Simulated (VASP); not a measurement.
Set up this calculation in VASP 6.6.1, as the native input.

```
Task                   : relaxation of cell and atoms
Functional             : PBE
Potentials or basis    : VASP PAW PBE potentials, release 64 (Ga_d, H)
Cutoff                 : 600 eV
k mesh                 : 6 × 6 × 4
Occupations            : gaussian, width 0.15 eV
Spin                   : no spin polarisation
Dipole correction      : no
Further INCAR settings : ALGO = Normal; EDIFF = 1e-07; IBRION = 2; EDIFFG = -0.08; NSW = 36; ISIF = 3
```

The structure of GaH lies in POSCAR:

```
GaH
1.0
    2.8981897200      0.0000000000      0.0000000000
   -1.4490948600      2.5099059200      0.0000000000
    0.0000000000      0.0000000000      3.4717548400
Ga H
1 1
Direct
    0.0000000000      0.0000000000      0.0000000000
    0.0000000000      0.0000000000      0.5000000000
```

The cell was generated, and may not be a known phase.

These files were run (other wordings do the same):

INCAR

```
SYSTEM = GaH
ALGO = Normal
EDIFF = 1E-7
EDIFFG = -0.08
ENCUT = 600
GGA = PE
IBRION = 2
ISIF = 3
ISMEAR = 0
LASPH = .True.
LCHARG = .False.
LREAL = .False.
LWAVE = .False.
NELM = 80
NSW = 36
PREC = Accurate
SIGMA = 0.15
```

KPOINTS

```
k-points
0
Gamma
  6 6 4
  0 0 0
```

Potentials or basis: VASP PAW PBE potentials, release 64 (Ga_d, H).

Command:

```bash
$ cat potpaw_PBE.64/Ga_d/POTCAR potpaw_PBE.64/H/POTCAR > POTCAR
$ mpirun -np 1 vasp_std > vasp.out
```

Results of the run:

```json
{
  "Relaxed volume": "11.80 Å³/atom",
  "Relaxed cell": "a = 2.805 Å, b = 2.805 Å, c = 3.464 Å, α = 90.00°, β = 90.00°, γ = 120.00°",
  "Space group after relaxing (to 0.1 Å)": "P6/mmm (No. 191)",
  "Energy gained by relaxing": "10.9 meV/atom",
  "Ionic steps": "5",
  "Pressure after relaxing": "0.1 GPa",
  "Band gap on the k mesh": "zero (bands 7 and 8 overlap by 3.15 eV)"
}
```

Caveat: the k points lie up to 0.45 Å⁻¹ apart in the final cell, too coarse for converged energies and pressures of a metal.

It took 42 s on 1 thread of Intel Xeon 8259CL, on a shared host, peak memory 0.15 GiB.
